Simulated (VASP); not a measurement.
# Bi2IBrO2 (Pmma) in VASP: a series of runs

Runs on Bi2IBrO2. Level: PBEsol. Tasks: single point.

Program: VASP 6.6.1. These are calculated values, not measurements. Logs are shortened: lines on timing, memory, paths and dates and some standing lists are left out, and cuts for length are marked.

**1. The cell of the first run**

The structure is orthorhombic, space group Pmma (No. 51). Conventional cell: a = 5.640 Å, b = 5.640 Å, c = 8.226 Å, α = 90.00°, β = 90.00°, γ = 90.00°. Bi (site symmetry mm2) has 4 O at 2.36 Å within 3.1 Å. Within 3.1 Å of Bi (site symmetry mm2) lie 4 O at 2.36 Å. Within 4.3 Å of I (site symmetry mm2) lie 6 Bi at 3.24 to 4.12 Å and 4 O at 3.48 Å and 2 I at 3.78 Å and 6 Br at 3.78 to 3.99 Å. Within 4.3 Å of Br (site symmetry mm2) lie 6 Bi at 3.24 to 4.12 Å and 4 O at 3.48 Å and 6 I at 3.78 to 3.99 Å and 2 Br at 3.78 Å. Within 3.1 Å of O (site symmetry 2) lie 4 Bi at 2.36 Å and 4 O at 2.82 Å.

**2. Single point, PBEsol**

Contents of INCAR:

```
PREC     = Accurate       # precision mode
ENCUT    = 520            # plane-wave cutoff, eV
EDIFF    = 1E-6           # SCF threshold, eV
ISMEAR   = 0              # smearing method
SIGMA    = 0.1            # smearing width, eV
LREAL    = F              # projectors in reciprocal space
LASPH    = T              # aspherical terms in the spheres
NELM     = 100            # most SCF steps
ALGO     = Normal         # electronic algorithm
ISIF     = 2              # what is computed and relaxed
LWAVE    = F              # write WAVECAR
LCHARG   = F              # write CHGCAR
GGA      = PS             # functional
NBANDS   = 68             # bands
```

Contents of KPOINTS:

```
regular mesh
0
Gamma
  4 4 2
```

Contents of POSCAR:

```
Bi2IBrO2
1.0
    3.9884348400     -3.9884348400      0.0000000000
    3.9884348400      3.9884348400      0.0000000000
    0.0000000000      0.0000000000      8.2264014800
Bi I Br O
4 2 2 4
Direct
    0.7500000000      0.2500000000      0.1540000000
    0.2500000000      0.7500000000      0.1540000000
    0.2500000000      0.2500000000      0.8460000000
    0.7500000000      0.7500000000      0.8460000000
    0.7500000000      0.2500000000      0.6530000000
    0.2500000000      0.2500000000      0.3470000000
    0.2500000000      0.7500000000      0.6530000000
    0.7500000000      0.7500000000      0.3470000000
    0.0000000000      0.0000000000      0.0000000000
    0.5000000000      0.5000000000      0.0000000000
    0.0000000000      0.5000000000      0.0000000000
    0.5000000000      0.0000000000      0.0000000000
```

Potentials or basis: VASP PAW PBE potentials, release 64 (Bi_d, I, Br, O).

Started as:

```sh
$ cat potpaw_PBE.64/Bi_d/POTCAR potpaw_PBE.64/I/POTCAR potpaw_PBE.64/Br/POTCAR potpaw_PBE.64/O/POTCAR > POTCAR
$ mpirun -np 1 vasp_std > vasp.out
```

OUTCAR:

```text
PREC = Accurate
   ENCUT = 520
   EDIFF = 1E-6
   ISMEAR = 0
   LREAL = F
   LASPH = T
   NELM = 100
   ISIF = 2
   GGA = PS

 ion  position               nearest neighbor table
   1  0.750  0.250  0.154-   9 2.36  10 2.36  11 2.36  12 2.36   6 3.24   8 3.24   8 3.24   6 3.24
                             4 3.79   3 3.79   3 3.79   4 3.79
   2  0.250  0.750  0.154-   9 2.36  10 2.36  11 2.36  12 2.36   6 3.24   8 3.24   6 3.24   8 3.24
                             3 3.79   3 3.79   4 3.79   4 3.79
   3  0.250  0.250  0.846-   9 2.36  10 2.36  11 2.36  12 2.36   5 3.24   7 3.24   7 3.24   5 3.24
                             2 3.79   1 3.79   1 3.79   2 3.79
   4  0.750  0.750  0.846-   9 2.36  10 2.36  11 2.36  12 2.36   5 3.24   7 3.24   5 3.24   7 3.24
                             1 3.79   1 3.79   2 3.79   2 3.79
   5  0.750  0.250  0.653-   3 3.24   4 3.24   4 3.24   3 3.24
   6  0.250  0.250  0.347-   1 3.24   2 3.24   2 3.24   1 3.24
   7  0.250  0.750  0.653-   3 3.24   4 3.24   3 3.24   4 3.24
   8  0.750  0.750  0.347-   1 3.24   2 3.24   1 3.24   2 3.24
   9  0.000  0.000  0.000-   1 2.36   2 2.36   3 2.36   4 2.36
  10  0.500  0.500  0.000-   1 2.36   2 2.36   3 2.36   4 2.36
  11  0.000  0.500  0.000-   1 2.36   2 2.36   3 2.36   4 2.36
  12  0.500  0.000  0.000-   1 2.36   2 2.36   3 2.36   4 2.36

  LATTYP: Found a simple tetragonal cell.
 ALAT       =     5.6404986434
 C/A-ratio  =     1.4584528780

  Lattice vectors:

 A1 = (   3.9884348400,  -3.9884348400,   0.0000000000)
 A2 = (   3.9884348400,   3.9884348400,   0.0000000000)
 A3 = (   0.0000000000,   0.0000000000,   8.2264014800)

Analysis of symmetry for initial positions (statically):
=====================================================================
 Subroutine PRICEL returns:
 Original cell was already a primitive cell.

 Routine SETGRP: Setting up the symmetry group for a
 simple tetragonal supercell.

 Subroutine GETGRP returns: Found  8 space group operations
 (whereof  2 operations were pure point group operations)
 out of a pool of 16 trial point group operations.

The static configuration has the point symmetry C_2 .
 The point group associated with its full space group is D_2h.

Analysis of symmetry for dynamics (positions and initial velocities):
=====================================================================
 Subroutine PRICEL returns:
[... 133 lines left out ...]
   PSTRESS=    0.0 pullay stress
   NELECT =     112.0000    total number of electrons
   NUPDOWN=      -1.0000    fix difference up-down
   EMIN   =  10.00;   EMAX   =-10.00  energy-range for DOS
   EFERMI =   0.00;   METHOD = LEGACY
   ISMEAR =     0;   SIGMA  =   0.10  broadening in eV -4-tet -1-fermi 0-gaus
   EFERMI_NEDOS =   21; number of points for ismear=-14 and -15
   IALGO  =     38    algorithm
   IMIX   =      4    mixing-type and parameters
     AMIX     =   0.40;   BMIX     =  1.00
     AMIX_MAG =   1.60;   BMIX_MAG =  1.00
  volume/ion in A,a.u.               =      21.81       147.18
  Fermi-wavevector in a.u.,A,eV,Ry     =   1.233671  2.331299 20.707293  1.521943
  Thomas-Fermi vector in A             =   2.368392
   LORBIT       =      0    0 simple, 1 ext, 2 COOP (PROOUT), +10 PAW based schemes
   GGA     = PS    functional components
   LHFCALC =     F    Hartree Fock is set to
   AEXX    =    0.0000 exact exchange contribution
   IVDW    =     0    specifies the selected vdW correction
   LEPSILON=     F    determine dielectric tensor
   LRPA    =     F    only Hartree local field effects (RPA)
 non-spin polarized calculation
 Gauss-broadening in eV      SIGMA  =   0.10
  energy-cutoff  :      520.00
  volume of cell :      261.72
 maximum number of plane-waves:      7067
 NGX is ok and might be reduce to    42
   NGX = 21   NGY = 21   NGZ = 31

 number of electron     112.0000010 magnetization

 Free energy of the ion-electron system (eV)
  ---------------------------------------------------
  ext. energy  EPLUGINS =         0.00000000
  ---------------------------------------------------
  free energy    TOTEN  =       -58.08920128 eV

  energy without entropy =      -58.08920128  energy(sigma->0) =      -58.08920128

 E-fermi :   5.4497     XC(G=0): -10.2483

 val. band max:        5.0134385612   @ k =   0.5000   0.5000   0.5000
 cond. band min:       6.6178618081   @ k =   0.0000   0.0000   0.5000
 fundamental gap:      1.6044232469
 Fermi energy:         5.4497111186

 k-point     1 :       0.0000    0.0000    0.0000
  band No.  band energies     occupation
      1     -17.3277      2.00000
      2     -17.3275      2.00000
      3     -17.3267      2.00000
      4     -17.1907      2.00000
      5     -17.1903      2.00000
      6     -17.1885      2.00000
[... 1267 lines left out ...]
     67       9.8035      0.00000
     68       9.8035      0.00000

------------------------ aborting loop because EDIFF is reached ----------------------------------------

  FORCE on cell =-STRESS in cart. coord.  units (eV):
  Direction    XX          YY          ZZ          XY          YZ          ZX
  --------------------------------------------------------------------------------------
  -------------------------------------------------------------------------------------
  Total       -2.2094258     -2.2094258     -0.5025248     -0.0852002      0.0000000      0.0000000
  in kB      -13.5252441    -13.5252441     -3.0762609     -0.5215625      0.0000000      0.0000000
  external PRESSURE =     -10.0422497 kB  Pullay stress =       0.0000000 kB

 VOLUME and BASIS-vectors are now :
 -----------------------------------------------------------------------------
  energy-cutoff  :      520.00
  volume of cell :      261.72
      direct lattice vectors                 reciprocal lattice vectors
     3.988434840 -3.988434840  0.000000000     0.125362459 -0.125362459  0.000000000
     3.988434840  3.988434840  0.000000000     0.125362459  0.125362459  0.000000000
     0.000000000  0.000000000  8.226401480     0.000000000  0.000000000  0.121559834

 POSITION                                       TOTAL-FORCE (eV/Angst)
 -----------------------------------------------------------------------------------
      3.98843     -1.99422      1.26687        -0.000000      0.000000     -0.739241
      3.98843      1.99422      1.26687        -0.000000      0.000000     -0.784689
      1.99422      0.00000      6.95954         0.000000      0.000000      0.739241
      5.98265      0.00000      6.95954         0.000000      0.000000      0.784689
      3.98843     -1.99422      5.37184         0.000000      0.000000     -0.436100
      1.99422      0.00000      2.85456         0.000000      0.000000      0.436100
      3.98843      1.99422      5.37184        -0.000000      0.000000      0.283676
      5.98265      0.00000      2.85456         0.000000      0.000000     -0.283676
      0.00000      0.00000      0.00000        -0.070137     -0.070137      0.000000
      3.98843      0.00000      0.00000         0.070137      0.070137      0.000000
      1.99422      1.99422      0.00000         0.070137      0.070137      0.000000
      1.99422     -1.99422      0.00000        -0.070137     -0.070137      0.000000
 -----------------------------------------------------------------------------------
    total drift:                                0.000000     -0.000000     -0.000000

  FREE ENERGIE OF THE ION-ELECTRON SYSTEM (eV)
  ---------------------------------------------------
  free  energy   TOTEN  =       -58.0892012794 eV

  energy  without entropy=      -58.0892012794  energy(sigma->0) =      -58.08920128
```

OSZICAR:

```text
N       E                     dE             d eps       ncg     rms          rms(c)
DAV:   1     0.136891843362E+04    0.13689E+04   -0.52326E+04  2448   0.180E+03
DAV:   2     0.178568733293E+03   -0.11903E+04   -0.11500E+04  2560   0.488E+02
DAV:   3    -0.476773848048E+02   -0.22625E+03   -0.21365E+03  2900   0.216E+02
DAV:   4    -0.651411072317E+02   -0.17464E+02   -0.17035E+02  2800   0.588E+01
DAV:   5    -0.659480405325E+02   -0.80693E+00   -0.80030E+00  3100   0.130E+01    0.169E+01
DAV:   6    -0.584305913317E+02    0.75174E+01   -0.29778E+01  3508   0.424E+01    0.849E+00
DAV:   7    -0.581373680112E+02    0.29322E+00   -0.60046E+00  2616   0.107E+01    0.497E+00
DAV:   8    -0.581245756830E+02    0.12792E-01   -0.14318E+00  2876   0.436E+00    0.234E+00
DAV:   9    -0.580903773747E+02    0.34198E-01   -0.75383E-02  3156   0.215E+00    0.711E-01
DAV:  10    -0.580886277359E+02    0.17496E-02   -0.29071E-02  2868   0.109E+00    0.132E-01
DAV:  11    -0.580892731802E+02   -0.64544E-03   -0.50857E-03  3152   0.298E-01    0.123E-01
DAV:  12    -0.580892221689E+02    0.51011E-04   -0.11469E-03  3212   0.158E-01    0.373E-02
DAV:  13    -0.580892046666E+02    0.17502E-04   -0.17742E-04  2924   0.795E-02    0.226E-02
DAV:  14    -0.580892015323E+02    0.31343E-05   -0.19495E-05  2584   0.232E-02    0.795E-03
DAV:  15    -0.580892012794E+02    0.25290E-06   -0.27926E-06  1988   0.760E-03
   1 F= -.58089201E+02 E0= -.58089201E+02  d E =-.192585E-10
```

Run time: 3.8 min. Hardware: 1 thread of Intel Xeon 6975P-C (Granite Rapids), shared host; peak memory 0.49 GiB.

What came out:

```
Free energy            : -58.0892 eV
Pressure               : -1.0 GPa
Largest force          : 0.785 eV/Å
Band gap on the k mesh : 1.60 eV (least direct gap 1.78 eV)
```

Forces in eV/Å, atoms in the order of the input:
```
Bi   0.000  0.000 -0.739
Bi   0.000  0.000 -0.785
Bi   0.000  0.000  0.739
Bi   0.000  0.000  0.785
I    0.000  0.000 -0.436
I    0.000  0.000  0.436
Br   0.000  0.000  0.284
Br   0.000  0.000 -0.284
O   -0.070 -0.070  0.000
O    0.070  0.070  0.000
O    0.070  0.070  0.000
O   -0.070 -0.070  0.000
```

Stress tensor (GPa, compression positive):
```
-1.35 -0.05  0.00
-0.05 -1.35  0.00
 0.00  0.00 -0.31
```

Caveat: the PAW data sets were made with another functional, which shifts forces and pressure a little; spin-orbit coupling is left out, which moves the levels of the heavy elements. A k mesh can miss the band edges.

**3. Single point, PBEsol**

This run uses another cell than the first one, of 23.64 Å³/atom.

Contents of INCAR:

```
  ALGO = Normal
  EDIFF = 1E-7
  ENCUT = 520
  GGA = PS
  ISIF = 2
  ISMEAR = 0
  LASPH = T
  LCHARG = T
  LELF = T
  LREAL = F
  LVHAR = T
  LWAVE = F
  NBANDS = 68
  NELM = 80
  PREC = Accurate
  SIGMA = 0.02
```

Contents of KPOINTS:

```
k-points
0
Gamma
  4 4 2
```

Contents of POSCAR:

```
Bi2IBrO2
1.0
    3.9331741117     -3.9331741117      0.0000000000
    3.9288386619      3.9288386619      0.0000000000
    0.0000000000      0.0000000000      9.1780697140
Bi I Br O
4 2 2 4
Direct
    0.7500000000      0.2500000000      0.1362472650
    0.2500000000      0.7500000000      0.1347734522
    0.2500000000      0.2500000000      0.8637527350
    0.7500000000      0.7500000000      0.8652265478
    0.7500000000      0.2500000000      0.6624006908
    0.2500000000      0.2500000000      0.3375993092
    0.2500000000      0.7500000000      0.6962114562
    0.7500000000      0.7500000000      0.3037885438
    0.0000000000      0.0009666203      0.0000000000
    0.5000000000      0.4990333797      0.0000000000
    0.0000000000      0.4990333797      0.0000000000
    0.5000000000      0.0009666203      0.0000000000
```

Potentials or basis: VASP PAW PBE potentials, release 64 (Bi_d, I, Br, O).

Started as:

```sh
$ cat potpaw_PBE.64/Bi_d/POTCAR potpaw_PBE.64/I/POTCAR potpaw_PBE.64/Br/POTCAR potpaw_PBE.64/O/POTCAR > POTCAR
$ mpirun -np 1 vasp_std > vasp.out
```

OUTCAR:

```text
EDIFF = 1E-7
   ENCUT = 520
   GGA = PS
   ISIF = 2
   ISMEAR = 0
   LASPH = T
   LREAL = F
   NELM = 80
   PREC = Accurate

 ion  position               nearest neighbor table
   1  0.750  0.250  0.136-   9 2.33  10 2.33  11 2.33  12 2.33   8 3.18   8 3.18   6 3.34   6 3.34
                             4 3.73   4 3.73   3 3.74   3 3.74
   2  0.250  0.750  0.135-   9 2.33  10 2.33  11 2.33  12 2.33   8 3.18   8 3.18   6 3.34   6 3.34
                             4 3.72   4 3.72   3 3.73   3 3.73
   3  0.250  0.250  0.864-   9 2.33  10 2.33  11 2.33  12 2.33   7 3.18   7 3.18   5 3.34   5 3.34
                             2 3.73   2 3.73   1 3.74   1 3.74
   4  0.750  0.750  0.865-   9 2.33  10 2.33  11 2.33  12 2.33   7 3.18   7 3.18   5 3.34   5 3.34
                             2 3.72   2 3.72   1 3.73   1 3.73
   5  0.750  0.250  0.662-   3 3.34   3 3.34   4 3.34   4 3.34
   6  0.250  0.250  0.338-   1 3.34   1 3.34   2 3.34   2 3.34
   7  0.250  0.750  0.696-   3 3.18   3 3.18   4 3.18   4 3.18
   8  0.750  0.750  0.304-   1 3.18   1 3.18   2 3.18   2 3.18
   9  0.000  0.001  0.000-   2 2.33   4 2.33   3 2.33   1 2.33
  10  0.500  0.499  0.000-   2 2.33   4 2.33   3 2.33   1 2.33
[... 1488 lines left out ...]

------------------------ aborting loop because EDIFF is reached ----------------------------------------

  FORCE on cell =-STRESS in cart. coord.  units (eV):
  Direction    XX          YY          ZZ          XY          YZ          ZX
  --------------------------------------------------------------------------------------
  -------------------------------------------------------------------------------------
  Total        0.1424535      0.1424535      0.1316494      0.0025858      0.0000000      0.0000000
  in kB        0.8046275      0.8046275      0.7436021      0.0146053      0.0000000      0.0000000
  external PRESSURE =       0.7842857 kB  Pullay stress =       0.0000000 kB

 VOLUME and BASIS-vectors are now :
 -----------------------------------------------------------------------------
  energy-cutoff  :      520.00
  volume of cell :      283.65
      direct lattice vectors                 reciprocal lattice vectors
     3.933174112 -3.933174112  0.000000000     0.127123790 -0.127123790  0.000000000
     3.928838662  3.928838662  0.000000000     0.127264070  0.127264070  0.000000000
     0.000000000  0.000000000  9.178069714     0.000000000  0.000000000  0.108955372

 POSITION                                       TOTAL-FORCE (eV/Angst)
 -----------------------------------------------------------------------------------
      3.93209     -1.96767      1.25049         0.000000      0.000000      0.048302
      3.92992      1.96334      1.23696         0.000000      0.000000      0.047181
      1.96550     -0.00108      7.92758        -0.000000      0.000000     -0.048302
      5.89651     -0.00325      7.94111         0.000000      0.000000     -0.047181
      3.93209     -1.96767      6.07956         0.000000      0.000000     -0.005593
      1.96550     -0.00108      3.09851         0.000000      0.000000      0.005593
      3.92992      1.96334      6.38988         0.000000      0.000000     -0.004990
      5.89651     -0.00325      2.78819         0.000000      0.000000      0.004990
      0.00380      0.00380      0.00000         0.000846      0.000846      0.000000
      3.92721     -0.00597      0.00000        -0.000846     -0.000846      0.000000
      1.96062      1.96062      0.00000        -0.000846     -0.000846      0.000000
      1.97038     -1.96279      0.00000         0.000846      0.000846      0.000000
 -----------------------------------------------------------------------------------
    total drift:                                0.000000      0.000000     -0.000000

  FREE ENERGIE OF THE ION-ELECTRON SYSTEM (eV)
  ---------------------------------------------------
  free  energy   TOTEN  =       -58.3982098788 eV

  energy  without entropy=      -58.3982098788  energy(sigma->0) =      -58.39820988
```

It took 4.4 min on 1 thread of Intel Xeon 6975P-C (Granite Rapids), shared host; peak memory 0.52 GiB.

What came out:

```yaml
Free_energy: -58.3982 eV
Pressure: 0.1 GPa
Largest_force: 0.048 eV/Å
Band_gap_on_the_k_mesh: 1.96 eV (least direct gap 2.15 eV)
```

Forces in eV/Å, atoms in the order of the input:
```
Bi   0.000  0.000  0.048
Bi   0.000  0.000  0.047
Bi   0.000  0.000 -0.048
Bi   0.000  0.000 -0.047
I    0.000  0.000 -0.006
I    0.000  0.000  0.006
Br   0.000  0.000 -0.005
Br   0.000  0.000  0.005
O    0.001  0.001  0.000
O   -0.001 -0.001  0.000
O   -0.001 -0.001  0.000
O    0.001  0.001  0.000
```

Levels at points of the mesh, in eV from the valence-band top:
```csv
k point,band 52,band 53,band 54,band 55,band 56,band 57,band 58,band 59,band 60,band 61
"(0.00, 0.00, 0.00)",-0.71,-0.66,-0.58,-0.53,-0.51,1.97,2.86,2.92,2.92,4.56
"(0.50, 0.00, 0.00)",-0.74,-0.49,-0.49,-0.14,-0.14,3.00,3.00,4.12,4.12,4.45
"(0.00, 0.50, 0.00)",-0.73,-0.51,-0.26,-0.25,-0.18,2.98,3.01,4.08,4.17,4.21
"(0.50, 0.50, 0.00)",-0.50,-0.10,-0.10,0.00,0.00,3.90,3.90,4.39,4.39,4.57
"(0.00, 0.00, 0.50)",-0.88,-0.81,-0.43,-0.35,-0.19,1.96,2.39,3.38,3.41,4.33
"(0.50, 0.00, 0.50)",-1.10,-0.60,-0.60,-0.07,-0.07,2.94,2.94,4.09,4.09,4.65
"(0.00, 0.50, 0.50)",-0.84,-0.61,-0.51,-0.19,-0.18,2.84,3.00,4.06,4.13,4.69
"(0.50, 0.50, 0.50)",-0.52,-0.11,-0.11,-0.03,-0.03,3.82,3.82,4.26,4.26,4.59
```

Caveat: the PAW data sets were made with another functional, which shifts forces and pressure a little; spin-orbit coupling is left out, which moves the levels of the heavy elements; this functional lacks dispersion, which binds layers or chains, so the pressure and a relaxed spacing across them are unreliable.
